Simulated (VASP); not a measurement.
Here is a VASP 6.6.1 calculation.

File INCAR:

```
SYSTEM = Co3As
ALGO     = Normal         ! electronic algorithm
EDIFF    = 1E-6           ! SCF threshold, eV
EDIFFG   = -0.04          ! ionic threshold
ENCUT    = 600            ! plane-wave cutoff, eV
GGA      = PE             ! functional
IBRION   = 2              ! ionic algorithm
ISIF     = 3              ! what is computed and relaxed
ISMEAR   = 0              ! smearing method
ISPIN    = 2              ! spin polarisation
LASPH    = .True.         ! aspherical terms in the spheres
LCHARG   = .False.        ! write CHGCAR
LMAXMIX  = 4              ! l up to which the mixer works
LORBIT   = 11             ! projections on sites
LREAL    = .False.        ! projectors in reciprocal space
LWAVE    = .False.        ! write WAVECAR
MAGMOM   = 1.93 1.72 1.72 0 ! initial moments
NELM     = 150            ! most SCF steps
NSW      = 90             ! ionic steps
PREC     = Accurate       ! precision mode
SIGMA    = 0.1            ! smearing width, eV
```

The input KPOINTS:

```
k-points
0
Gamma
  6 6 6
  0 0 0
```

File POSCAR:

```
Co3As
1.0
    0.0000000000      3.0747705887      3.0747705887
    3.0747705887      0.0000000000      3.0747705887
    3.0747705887      3.0747705887      0.0000000000
Co As
3 1
Direct
    0.5000000000      0.5000000000      0.5000000000
    0.2500000000      0.2500000000      0.2500000000
    0.7500000000      0.7500000000      0.7500000000
    0.0000000000      0.0000000000      0.0000000000
```

Potentials or basis: VASP PAW PBE potentials, release 64 (Co, As).

Launch:

```bash
$ cat potpaw_PBE.64/Co/POTCAR potpaw_PBE.64/As/POTCAR > POTCAR
$ mpirun -np 1 vasp_std > vasp.out
```

Problem. What does it give for the relaxed volume?

Solution. 11.77 Å³/atom.

Problem. What does it give for the site moments?

Solution. Co +1.52, +1.39; As +0.04 μB.

Final structure:
```yaml
crystal:
  lattice:
    - [0.00000, 2.86601, 2.86601]
    - [2.86601, 0.00000, 2.86601]
    - [2.86601, 2.86601, 0.00000]
  atoms:
    - { symbol: Co, position: [0.50000, 0.50000, 0.50000] }
    - { symbol: Co, position: [0.25000, 0.25000, 0.25000] }
    - { symbol: Co, position: [0.75000, 0.75000, 0.75000] }
    - { symbol: As, position: [0.00000, 0.00000, 0.00000] }
```

Caveat: the volume moved by over 15 % at a fixed basis, so the end points are rough.

Time and hardware: the PBE cell relaxation behind this (4 atoms in its input) needed 5.7 min of wall time on one MPI rank of AMD EPYC 7R43 (Zen 3). The host was shared with other jobs, which can slow a run.
